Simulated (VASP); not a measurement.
Wanted: the native input for a VASP 6.6.1 run.

- Task: single point
- Functional: PBEsol
- Potentials or basis: VASP PAW PBE potentials, release 64 (Pa, S)
- Cutoff: 500 eV
- k mesh: 10 × 10 × 10
- Occupations: gaussian, width 0.05 eV
- Spin: collinear spin
- Starting moments: [0.05, 0.0] μB
- Dipole correction: no
- Further INCAR settings: ALGO = Normal; EDIFF = 1e-06; NBANDS = 20

The structure of PaS lies in POSCAR:

```
PaS
1.0
    0.0000000000      2.7030524972      2.7030524972
    2.7030524972      0.0000000000      2.7030524972
    2.7030524972      2.7030524972      0.0000000000
Pa S
1 1
Direct
    0.5000000000      0.5000000000      0.5000000000
    0.0000000000      0.0000000000      0.0000000000
```

These files were run (other wordings do the same):

INCAR

```
SYSTEM = PaS
  PREC = Accurate
  ENCUT = 500
  EDIFF = 1E-6
  ISMEAR = 0
  SIGMA = 0.05
  LREAL = .False.
  LASPH = .True.
  NELM = 200
  ALGO = Normal
  ISIF = 2
  LWAVE = .False.
  LCHARG = .True.
  ISPIN = 2
  MAGMOM = 0.05 0
  LORBIT = 11
  LMAXMIX = 6
  GGA = PS
  LELF = .True.
  LVHAR = .True.
  NBANDS = 20
  GGA_COMPAT = .False.
```

KPOINTS

```
regular mesh
0
Gamma
  10 10 10
  0 0 0
```

Potentials or basis: VASP PAW PBE potentials, release 64 (Pa, S).

Command:

```console
$ cat potpaw_PBE.64/Pa/POTCAR potpaw_PBE.64/S/POTCAR > POTCAR
$ mpirun -np 1 vasp_std > vasp.out
```

It gave:

```yaml
Pressure: 3.0 GPa
Net_moment: 0.00 μB per cell
Valence_electrons_inside_the_program's_atomic_spheres: Pa 10.87; S 3.76
```

Caveat: the cell stands under pressure; the PAW data sets were made with another functional, which shifts forces and pressure a little.

Wall time 2.1 min on 1 thread of Intel Xeon 8259CL, with other jobs on the host, peak memory 0.22 GiB.
